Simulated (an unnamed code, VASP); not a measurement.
Two plane-wave programs on LiC2

Contents of INCAR:

```
SYSTEM = LiC2
PREC     = Accurate       ! precision mode
ENCUT    = 520            ! plane-wave cutoff, eV
EDIFF    = 1E-7           ! SCF threshold, eV
ISMEAR   = 0              ! smearing method
SIGMA    = 0.1            ! smearing width, eV
LREAL    = .False.        ! projectors in reciprocal space
LASPH    = .True.         ! aspherical terms in the spheres
NELM     = 150            ! most SCF steps
ALGO     = Normal         ! electronic algorithm
ISIF     = 2              ! what is computed and relaxed
LWAVE    = .False.        ! write WAVECAR
LCHARG   = .False.        ! write CHGCAR
ISPIN    = 2              ! spin polarisation
MAGMOM   = 0 0 1 1 1 1    ! initial moments
LORBIT   = 11             ! projections on sites
GGA      = PE             ! functional
NBANDS   = 24             ! bands
```

KPOINTS

```
regular mesh
0
Gamma
  4 4 6
  0 0 0
```

Contents of POSCAR:

```
LiC2
1.0
    2.0749004200     -4.4253322100      0.0000000000
    2.0749004200      4.4253322100      0.0000000000
    0.0000000000      0.0000000000      2.9491075300
Li C
2 4
Direct
    0.0000000000      0.5000000000      0.0000000000
    0.5000000000      0.0000000000      0.0000000000
    0.1019200500      0.3216338200      0.5000000000
    0.8980799500      0.6783661800      0.5000000000
    0.3216338200      0.1019200500      0.5000000000
    0.6783661800      0.8980799500      0.5000000000
```

Input for the unnamed code:

```yaml
crystal:
  lattice:
    - [2.07490042, -4.42533221, 0.0]
    - [2.07490042, 4.42533221, 0.0]
    - [0.0, 0.0, 2.94910753]
  atoms:
    - { symbol: Li, position: [0.0, 0.5, 0.0] }
    - { symbol: Li, position: [0.5, 0.0, 0.0] }
    - { symbol: C, position: [0.10192005, 0.32163382, 0.5], spin: 1.0 }
    - { symbol: C, position: [0.89807995, 0.67836618, 0.5], spin: 1.0 }
    - { symbol: C, position: [0.32163382, 0.10192005, 0.5], spin: 1.0 }
    - { symbol: C, position: [0.67836618, 0.89807995, 0.5], spin: 1.0 }
basis:
  ecutwfc: 420
kpoints:
  mp_grid: { grid: [4, 4, 6] }
hamiltonian:
  xc: pbe
scf:
  occupations: { method: gaussian, width: 0.1 }
  lower_state_search: "off"
output:
  forces: true
  stress: true
  eigenvalues: true
  populations: true
magnetization:
  spin_polarized: true
```

Alike in both runs: task single point; functional PBE; k mesh 4 × 4 × 6; occupations gaussian, width 0.1 eV; collinear spin.

|  | VASP | unnamed code |
| --- | --- | --- |
| version | VASP 6.6.1 | unnamed code |
| potentials or method | VASP PAW PBE potentials, release 64 (Li_sv, C) | scalar-relativistic, plane waves, PAW |
| plane-wave cutoff (eV) | 520 | 420 |
| valence electrons in the cell | 22 | 22 |

|  | VASP | unnamed code | unnamed code less VASP |
| --- | --- | --- | --- |
| gap on the k mesh at the Fermi level (eV) | none | none | - |
| rms of the force components (eV/Å) | 2.871 | 2.862 | -0.0091 |
| net moment per atom (μB) | 0.00 | 0.00 | 0.000 |

Atom by atom the forces differ by 0.014 eV/Å (rms over components). A gap of «none» marks a metal or a gap that the smearing closes. The unnamed code's warnings: seeded moment not kept.

The k mesh is coarse, so the values compare programs but aren't converged. Noted on VASP's run: the cutoff is under 1.25 times that of the potentials, so the pressure is a little rough.

How long it took:

|  | unnamed code | VASP |
| --- | --- | --- |
| wall time | 8 s | not given |
| run on | 1 thread | 1 core |
| processor | Arm Neoverse V1 | Intel Xeon 8259CL |
| launch command | `dft run input.yaml --threads 1 --pin off --max-ram 2560MiB --backend cpu --events-out ev --progress --plain --runs-dir out` | `mpirun -np 1 vasp_std > vasp.out` |

Each time is that of a single run on a shared host, so it is rough. A run may also have computed things that aren't shown. The unnamed code was a development build.
